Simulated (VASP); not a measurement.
Here is a VASP 6.6.1 calculation.

File INCAR:

```
SYSTEM = Al3Ga5O12
ALGO = Normal
EDIFF = 1E-6
ENCUT = 700
GGA = PS
GGA_COMPAT = .FALSE.
ISIF = 2
ISMEAR = -1
ISYM = -1
KPAR = 1
LASPH = .TRUE.
LCHARG = .FALSE.
LREAL = Auto
LWAVE = .FALSE.
NBANDS = 504
NELM = 120
PREC = Accurate
SIGMA = 0.05
```

File KPOINTS:

```
explicit points
1
Reciprocal
  0.25000000   0.25000000   0.25000000 1
```

POSCAR

```
Al3Ga5O12
1.0
   12.1007910000      0.0000000000     -0.0108180000
    0.0000000000      8.9957320000      0.0000000000
   -2.7398660000      0.0000000000     11.1561120000
Ga Al O
30 18 72
Direct
    0.4078670000      0.1649190000      0.0998790000
    0.4111920000      0.1681460000      0.5994860000
    0.4075710000      0.5016740000      0.1023400000
    0.4105940000      0.8321060000      0.6020540000
    0.1595410000      0.1676500000      0.6590220000
    0.1588320000      0.8334380000      0.1599290000
[... 112 lines left out ...]
    0.9968580000      0.8335090000      0.1298810000
    0.9936650000      0.8343980000      0.6267990000
```

Potentials or basis: VASP PAW PBE potentials, release 64 (Ga_d, Al, O).

Command:

```console
$ cat potpaw_PBE.64/Ga_d/POTCAR potpaw_PBE.64/Al/POTCAR potpaw_PBE.64/O/POTCAR > POTCAR
$ mpirun -np 4 vasp_std > vasp.out
```

Task: What does it give for the pressure?

Result: 1.1 GPa.

Task: What does it give for the band gap on the k mesh?

Result: 3.84 eV.

Task: What does it give for the largest force?

Result: 3.201 eV/Å.

Stress tensor (GPa, compression positive):
```
0.54 0.30 0.32
0.30 0.99 0.02
0.32 0.02 1.71
```

Caveat: the PAW data sets were made with another functional, which shifts forces and pressure a little; a shifted mesh leaves out Γ, where band edges can lie. A k mesh can miss the band edges.

The PBEsol single point behind this (120 atoms in its input) needed 8.7 min of wall time on 4 MPI ranks of Intel Xeon 6975P-C (Granite Rapids). The host was shared, so the time is rough.
